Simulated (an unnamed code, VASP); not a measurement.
Sc in VASP and in the unnamed code

INCAR

```
SYSTEM = Sc
PREC = Accurate
ENCUT = 520
EDIFF = 1E-7
ISMEAR = -1
SIGMA = 0.1
LREAL = .False.
LASPH = .True.
NELM = 60
ALGO = Normal
ISIF = 2
LWAVE = .False.
LCHARG = .True.
GGA = PE
LELF = .True.
LVHAR = .True.
NBANDS = 18
```

File KPOINTS:

```
Automatic mesh
0
Gamma
  19 19 13
  0 0 0
```

The input POSCAR:

```
Sc
1.0
   -2.7057303787      2.7055132453      1.4901574290
    2.7055132453     -2.7057303787      1.4901574290
    2.7057298516      2.7057298516     -1.4905551091
Sc
2
Direct
    0.9999966837      0.0000033163      1.0000000000
    0.7500033163      0.2499966837      0.5000000000
```

Input for the unnamed code:

```yaml
crystal:
  lattice:
    - [-2.7057303787, 2.7055132453, 1.490157429]
    - [2.7055132453, -2.7057303787, 1.490157429]
    - [2.7057298516, 2.7057298516, -1.4905551091]
  atoms:
    - { symbol: Sc, position: [0.9999966837, 3.3163e-06, 1.0] }
    - { symbol: Sc, position: [0.7500033163, 0.2499966837, 0.5] }
hamiltonian:
  xc: pbe
  pseudopotentials:
    kind: paw
    paw:
      Sc: "pseudopotentials/Sc.paw"
basis:
  ecutwfc: 420
  fft_grid_basis: typed
kpoints:
  mp_grid: { grid: [19, 19, 13], shift: [0, 0, 0] }
magnetization:
  spin_polarized: false
scf:
  occupations: { method: fermi_dirac, width: 0.1 }
output:
  stress: true
```

Alike in both runs: task single point; functional PBE; k mesh 19 × 19 × 13; occupations fermi-dirac, width 0.1 eV; no spin polarisation.

```csv
,VASP,unnamed code
version,VASP 6.6.1,unnamed code
potentials or method,"VASP PAW PBE potentials, release 64 (Sc_sv)","plane waves (420 eV) with PAW, scalar-relativistic"
plane-wave cutoff (eV),520,420
valence electrons in the cell,22,22
```

```tsv
	VASP	unnamed code	unnamed code less VASP
pressure (GPa)	7.1	7.0	-0.09
traceless stress, the component that is largest in VASP (GPa)	1.29	1.31	+0.027
```
